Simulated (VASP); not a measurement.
# Si2HC2 in VASP: single point with PBE

Aim: the single point of Si2HC2 with PBE.

Everything below comes from runs of VASP 6.6.1. Logs are shortened: lines on timing, memory, paths and dates and some standing lists are left out, and cuts for length are marked.

### 1 The cell of the first run

The cell holds a slab with vacuum, 10 atoms: a = 3.080 Å, b = 3.080 Å, c = 25.790 Å, α = 90.00°, β = 90.00°, γ = 120.00°.

### 2 Single point, PBE

The input, INCAR:

```
ALGO = Normal
DIPOL = 0.5 0.5 0.494
EDIFF = 1E-6
ENCUT = 520
GGA = PE
GGA_COMPAT = False
IDIPOL = 3
ISIF = 2
ISMEAR = 0
LASPH = True
LCHARG = False
LDIPOL = True
LREAL = False
LWAVE = False
NBANDS = 28
NELM = 120
NELMDL = -8
PREC = Accurate
SIGMA = 0.02
```

The input, KPOINTS:

```
k-points
0
Gamma
  9 9 1
```

The input, POSCAR:

```
Si2HC2
1.0
    3.0800000000      0.0000000000      0.0000000000
   -1.5400000000      2.6673582437      0.0000000000
    0.0000000000      0.0000000000     25.7900000000
C Si H
4 4 2
Direct
    0.0000000000      0.0000000000      0.3334625824
    0.3333333333      0.6666666667      0.4312383597
    0.6666666667      0.3333333333      0.5297479602
    0.3333333333      0.6666666667      0.6278419792
    0.3333333333      0.6666666667      0.3578906553
    0.6666666667      0.3333333333      0.4560771836
    0.3333333333      0.6666666667      0.5543548359
    0.0000000000      0.0000000000      0.6520310441
    0.0000000000      0.0000000000      0.7102090443
    0.0000000000      0.0000000000      0.2908103916
```

Potentials or basis: VASP PAW PBE potentials, release 64 (C, Si, H).

On the command line:

```
> cat potpaw_PBE.64/C/POTCAR potpaw_PBE.64/Si/POTCAR potpaw_PBE.64/H/POTCAR > POTCAR
> mpirun -np 1 vasp_std > vasp.out
```

OUTCAR:

```text
EDIFF = 1E-6
   ENCUT = 520
   GGA = PE
   ISIF = 2
   ISMEAR = 0
   LASPH = True
   LREAL = False
   NELM = 120
   NELMDL = -8
   PREC = Accurate

 ion  position               nearest neighbor table
   1  0.000  0.000  0.333-  10 1.10   5 1.89   5 1.89   5 1.89
   2  0.333  0.667  0.431-   6 1.89   6 1.89   6 1.89   5 1.89
   3  0.667  0.333  0.530-   7 1.89   7 1.89   7 1.89   6 1.90
   4  0.333  0.667  0.628-   8 1.88   8 1.88   8 1.88   7 1.90
   5  0.333  0.667  0.358-   1 1.89   1 1.89   1 1.89   2 1.89   6 3.09   6 3.09   6 3.09
   6  0.667  0.333  0.456-   2 1.89   2 1.89   2 1.89   3 1.90   5 3.09   5 3.09   5 3.09   7 3.10
                             7 3.10   7 3.10
   7  0.333  0.667  0.554-   3 1.89   3 1.89   3 1.89   4 1.90   8 3.08   8 3.08   8 3.08   6 3.10
                             6 3.10   6 3.10
   8  0.000  0.000  0.652-   9 1.50   4 1.88   4 1.88   4 1.88   7 3.08   7 3.08   7 3.08
   9  0.000  0.000  0.710-   8 1.50
  10  0.000  0.000  0.291-   1 1.10

  LATTYP: Found a hexagonal cell.
 ALAT       =     3.0800000000
 C/A-ratio  =     8.3733766234

  Lattice vectors:

 A1 = (   3.0800000000,   0.0000000000,   0.0000000000)
 A2 = (  -1.5400000000,   2.6673582437,   0.0000000000)
 A3 = (   0.0000000000,   0.0000000000,  25.7900000000)

Analysis of symmetry for initial positions (statically):
=====================================================================
 Subroutine PRICEL returns:
 Original cell was already a primitive cell.

 Routine SETGRP: Setting up the symmetry group for a
 hexagonal supercell.

 Subroutine GETGRP returns: Found  6 space group operations
 (whereof  6 operations were pure point group operations)
 out of a pool of 24 trial point group operations.

The static configuration has the point symmetry C_3v.

Analysis of symmetry for dynamics (positions and initial velocities):
=====================================================================
 Subroutine PRICEL returns:
 Original cell was already a primitive cell.

 Routine SETGRP: Setting up the symmetry group for a
 hexagonal supercell.

 Subroutine GETGRP returns: Found  6 space group operations
 (whereof  6 operations were pure point group operations)
 out of a pool of 24 trial point group operations.

The dynamic configuration has the point symmetry C_3v.

 Subroutine INISYM returns: Found  6 space group operations
 (whereof  6 operations are pure point group operations),
 and found     1 'primitive' translations

----------------------------------------------------------------------------------------

                                     Primitive cell

  volume of cell :     211.8768

  direct lattice vectors                    reciprocal lattice vectors
     3.080000000  0.000000000  0.000000000     0.324675325  0.187451386  0.000000000
    -1.540000000  2.667358244  0.000000000     0.000000000  0.374902772  0.000000000
     0.000000000  0.000000000 25.790000000     0.000000000  0.000000000  0.038774719

  length of vectors
     3.080000000  3.080000000 25.790000000     0.374902772  0.374902772  0.038774719

  position of ions in fractional coordinates (direct lattice)
     0.000000000  0.000000000  0.333462582
     0.333333333  0.666666667  0.431238360
     0.666666667  0.333333333  0.529747960
     0.333333333  0.666666667  0.627841979
     0.333333333  0.666666667  0.357890655
     0.666666667  0.333333333  0.456077184
     0.333333333  0.666666667  0.554354836
     0.000000000  0.000000000  0.652031044
     0.000000000  0.000000000  0.710209044
     0.000000000  0.000000000  0.290810392

  ion indices of the primitive-cell ions
   primitive index   ion index
                 1           1
                 2           2
                 3           3
                 4           4
                 5           5
                 6           6
                 7           7
                 8           8
                 9           9
                10          10

----------------------------------------------------------------------------------------

 KPOINTS: k-points

Automatic generation of k-mesh.
 Grid dimensions read from file:
 generate k-points for:    9    9    1

 Generating k-lattice:

  Cartesian coordinates                     Fractional coordinates (reciprocal lattice)
     0.036075036  0.020827932  0.000000000     0.111111111  0.000000000  0.000000000
     0.000000000  0.041655864  0.000000000     0.000000000  0.111111111  0.000000000
     0.000000000  0.000000000  0.038774719     0.000000000  0.000000000  1.000000000

  Length of vectors
     0.041655864  0.041655864  0.038774719

  Shift w.r.t. Gamma in fractional coordinates (k-lattice)
     0.000000000  0.000000000  0.000000000

 Subroutine IBZKPT returns following result:
 ===========================================

 Found     12 irreducible k-points:

 Following reciprocal coordinates:
            Coordinates               Weight
  0.000000  0.000000  0.000000      1.000000
  0.111111  0.000000  0.000000      6.000000
  0.222222 -0.000000  0.000000      6.000000
  0.333333  0.000000  0.000000      6.000000
  0.444444 -0.000000  0.000000      6.000000
  0.111111  0.111111  0.000000      6.000000
  0.222222  0.111111  0.000000     12.000000
  0.333333  0.111111  0.000000     12.000000
  0.444444  0.111111  0.000000      6.000000
  0.222222  0.222222  0.000000      6.000000
  0.333333  0.222222  0.000000     12.000000
  0.333333  0.333333  0.000000      2.000000
   k-points           NKPTS =     12   k-points in BZ     NKDIM =     12   number of bands    NBANDS=     28
   number of dos      NEDOS =    301   number of ions     NIONS =     10
   total plane-waves  NPLWV = 110592
   dimension x,y,z NGX =    24 NGY =   24 NGZ =  192
   dimension x,y,z NGXF=    48 NGYF=   48 NGZF=  384
   ions per type =               4   4   2
   NGX,Y,Z   is equivalent  to a cutoff of  12.95, 12.95, 12.38 a.u.
   NGXF,Y,Z  is equivalent  to a cutoff of  25.91, 25.91, 24.75 a.u.
 SYSTEM =  unknown system
   PREC   = accura    normal or accurate (medium, high low for compatibility)
   ISTART =      0    job   : 0-new  1-cont  2-samecut
   ICHARG =      2    charge: 1-file 2-atom 10-const
   ISPIN  =      1    spin polarized calculation?
   LNONCOLLINEAR =      F non collinear calculations
   LSORBIT =      F    spin-orbit coupling
   LASPH  =      T    aspherical Exc in radial PAW
   ENCUT  =  520.0 eV  38.22 Ry    6.18 a.u.   5.73  5.73 47.95*2*pi/ulx,y,z
   NELM   =    120;   NELMIN=  2; NELMDL= -8     # of ELM steps
   EDIFF  = 0.1E-05   stopping-criterion for ELM
   LREAL  =      F    real-space projection
   EDIFFG = 0.1E-04   stopping-criterion for IOM
   NSW    =      0    number of steps for IOM
   IBRION =     -1    ionic relax: 0-MD 1-quasi-New 2-CG
   NFREE  =      0    steps in history (QN), initial steepest desc. (CG)
   ISIF   =      2    stress and relaxation
   ISYM   =      2    0-nonsym 1-usesym 2-fastsym
   POTIM  = 0.5000    time-step for ionic-motion
   TEBEG  =    0.0;   TEEND  =   0.0 temperature during run
   PSTRESS=    0.0 pullay stress
   NELECT =      34.0000    total number of electrons
   NUPDOWN=      -1.0000    fix difference up-down
   EMIN   =  10.00;   EMAX   =-10.00  energy-range for DOS
   EFERMI =   0.00;   METHOD = LEGACY
   ISMEAR =     0;   SIGMA  =   0.02  broadening in eV -4-tet -1-fermi 0-gaus
   EFERMI_NEDOS =   21; number of points for ismear=-14 and -15
   IALGO  =     38    algorithm
   IMIX   =      4    mixing-type and parameters
     AMIX     =   0.40;   BMIX     =  1.00
     AMIX_MAG =   1.60;   BMIX_MAG =  1.00
  volume/ion in A,a.u.               =      21.19       142.98
  Fermi-wavevector in a.u.,A,eV,Ry     =   0.889624  1.681146 10.768079  0.791432
  Thomas-Fermi vector in A             =   2.011209
   LORBIT       =      0    0 simple, 1 ext, 2 COOP (PROOUT), +10 PAW based schemes
   GGA     = PE    functional components
   LHFCALC =     F    Hartree Fock is set to
   AEXX    =    0.0000 exact exchange contribution
   IVDW    =     0    specifies the selected vdW correction
   LEPSILON=     F    determine dielectric tensor
   LRPA    =     F    only Hartree local field effects (RPA)
 non-spin polarized calculation
 Gauss-broadening in eV      SIGMA  =   0.02
  energy-cutoff  :      520.00
  volume of cell :      211.88
 maximum number of plane-waves:      5734
 NGX is ok and might be reduce to    24
   NGX = 11   NGY = 11   NGZ = 95

 dipolmoment           0.000000      0.000000     -0.000026 electrons x Angstroem

 number of electron      34.0000001 magnetization

 dipolmoment           0.000000      0.000000      0.079782 electrons x Angstroem

 Free energy of the ion-electron system (eV)
  ---------------------------------------------------
  ext. energy  EPLUGINS =         0.00000000
  ---------------------------------------------------
  free energy    TOTEN  =       -67.07877656 eV

  energy without entropy =      -67.07877656  energy(sigma->0) =      -67.07877656

 E-fermi :   0.4705     XC(G=0):  -5.3843

 val. band max:        0.3110976110   @ k =   0.0000   0.0000   0.0000
 cond. band min:       2.8668616306   @ k =   0.4444  -0.0000   0.0000
 fundamental gap:      2.5557640195
 Fermi energy:         0.4704904759

 k-point     1 :       0.0000    0.0000    0.0000
  band No.  band energies     occupation
      1     -14.8871      2.00000
      2     -14.2251      2.00000
      3     -13.2697      2.00000
      4     -12.1983      2.00000
      5      -7.9334      2.00000
      6      -6.6037      2.00000
[... 20 lines left out ...]
     27       7.3566      0.00000
     28       7.5298      0.00000
[... 311 lines left out ...]
 k-point    12 :       0.3333    0.3333    0.0000
  band No.  band energies     occupation
      1     -10.5781      2.00000
      2     -10.5620      2.00000
      3     -10.4397      2.00000
      4     -10.3332      2.00000
      5      -7.1939      2.00000
      6      -6.9470      2.00000
[... 20 lines left out ...]
     27       9.5033      0.00000
     28       9.5369      0.00000

------------------------ aborting loop because EDIFF is reached ----------------------------------------

 vacuum level on the upper side and lower side of the slab       (xc-potential included)         0.646        -1.056

  FORCE on cell =-STRESS in cart. coord.  units (eV):
  Direction    XX          YY          ZZ          XY          YZ          ZX
  --------------------------------------------------------------------------------------
  -------------------------------------------------------------------------------------
  Total        1.9386004      1.9386004     -0.2908401      0.0000000     -0.0000000      0.0000000
  in kB       14.6593757     14.6593757     -2.1992847      0.0000000     -0.0000000      0.0000000
  external PRESSURE =       9.0398222 kB  Pullay stress =       0.0000000 kB

 VOLUME and BASIS-vectors are now :
 -----------------------------------------------------------------------------
  energy-cutoff  :      520.00
  volume of cell :      211.88
      direct lattice vectors                 reciprocal lattice vectors
     3.080000000  0.000000000  0.000000000     0.324675325  0.187451386  0.000000000
    -1.540000000  2.667358244  0.000000000     0.000000000  0.374902772  0.000000000
     0.000000000  0.000000000 25.790000000     0.000000000  0.000000000  0.038774719

 POSITION                                       TOTAL-FORCE (eV/Angst)
 -----------------------------------------------------------------------------------
      0.00000      0.00000      8.60000        -0.000000     -0.000000      0.681054
     -0.00000      1.77824     11.12164        -0.000000      0.000000     -0.001948
      1.54000      0.88912     13.66220        -0.000000      0.000000      0.001179
     -0.00000      1.77824     16.19204        -0.000000      0.000000      0.000519
     -0.00000      1.77824      9.23000        -0.000000      0.000000     -0.555624
      1.54000      0.88912     11.76223         0.000000     -0.000000     -0.002098
     -0.00000      1.77824     14.29681         0.000000     -0.000000      0.000615
      0.00000      0.00000     16.81588        -0.000000     -0.000000      0.013136
      0.00000      0.00000     18.31629        -0.000000     -0.000000     -0.013573
      0.00000      0.00000      7.50000        -0.000000     -0.000000     -0.123261
 -----------------------------------------------------------------------------------
    total drift:                                0.000000     -0.000000      0.000085

  FREE ENERGIE OF THE ION-ELECTRON SYSTEM (eV)
  ---------------------------------------------------
  free  energy   TOTEN  =       -67.0787765646 eV

  energy  without entropy=      -67.0787765646  energy(sigma->0) =      -67.07877656

 vacuum level on the upper side and lower side of the slab         5.980         4.250
```

It took 2.5 min on 1 thread of Intel Xeon (Emerald Rapids), shared host; peak memory 0.33 GiB.

Results:

- Free energy: -67.0788 eV
- Largest force: 0.681 eV/Å
- Band gap on the k mesh: 2.56 eV (least direct gap 3.37 eV)

Forces in eV/Å, atoms in the order of the input:
```
C    0.000  0.000  0.681
C    0.000  0.000 -0.002
C    0.000  0.000  0.001
C    0.000  0.000  0.001
Si   0.000  0.000 -0.556
Si   0.000  0.000 -0.002
Si   0.000  0.000  0.001
Si   0.000  0.000  0.013
H    0.000  0.000 -0.014
H    0.000  0.000 -0.123
```

Levels at points of the mesh, in eV from the valence-band top:
```tsv
k point	band 14	band 15	band 16	band 17	band 18	band 19	band 20	band 21
(0.00, 0.00, 0.00)	-0.27	-0.27	0.00	0.00	3.36	4.76	5.14	5.25
```
